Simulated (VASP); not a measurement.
Crystal: Bi.

```
Bi
1.0
    -1.98143    1.98143    1.98143
     1.98143   -1.98143    1.98143
     1.98143    1.98143   -1.98143
Bi
1
Direct
  0.00000 0.00000 0.00000
```

This isn't the form of Bi at room conditions, which is rhombohedral.

| Item | Value |
| --- | --- |
| Program | VASP 6.6.1 |
| Task | relaxation of cell and atoms |
| Functional | LDA |
| Potentials or basis | VASP PAW LDA potentials, release 64 (Bi_d) |
| Cutoff | 500 eV |
| k mesh | 16 × 16 × 16 |
| Occupations | gaussian, width 0.1 eV |
| Spin | no spin polarisation |

At the start: pressure -3.3 GPa; volume 31.12 Å³/atom.

Problem. How do energy, volume and symmetry change on relaxing?

Solution. Over 18 steps the energy falls by 19.8 meV/atom and the volume is 29.29 Å³/atom (-5.9 %); space group Im-3m (No. 229, to 0.1 Å) before and after.

The path:
```tsv
step	energy change (eV)	largest force (eV/Å)	pressure (GPa)	volume (Å³)
1	0.0000	0.0000	-3.27	31.12
2	-0.0133	0.0000	2.30	28.34
3	-0.0198	0.0000	0.02	29.30
4	-0.0198	0.0000	-0.09	29.33
5	-0.0198	0.0000	-0.09	29.33
6	-0.0198	0.0000	-0.09	29.33
7	-0.0198	0.0000	-0.07	29.33
8	-0.0198	0.0000	-0.07	29.33
9	-0.0198	0.0000	-0.07	29.32
10	-0.0198	0.0000	-0.07	29.32
11	-0.0198	0.0000	-0.07	29.32
12	-0.0198	0.0000	-0.07	29.32
13	-0.0198	0.0000	-0.06	29.31
14	-0.0198	0.0000	-0.05	29.29
15	-0.0198	0.0000	0.08	29.26
16	-0.0198	0.0000	0.09	29.28
17	-0.0198	0.0000	0.03	29.29
18	-0.0198	0.0000	0.01	29.29
```

Final structure:
```
Bi
1.0
    -1.94189    1.94189    1.94189
     1.94189   -1.94189    1.94189
     1.94189    1.94189   -1.94189
Bi
1
Direct
  0.00000 0.00000 0.00000
```

Time and hardware: the LDA cell relaxation behind this needed 4.9 min of wall time on one MPI rank of Intel Xeon 8481C. Command: `mpirun -np 1 vasp_std > vasp.out`. The host was shared with other jobs, which can slow a run.
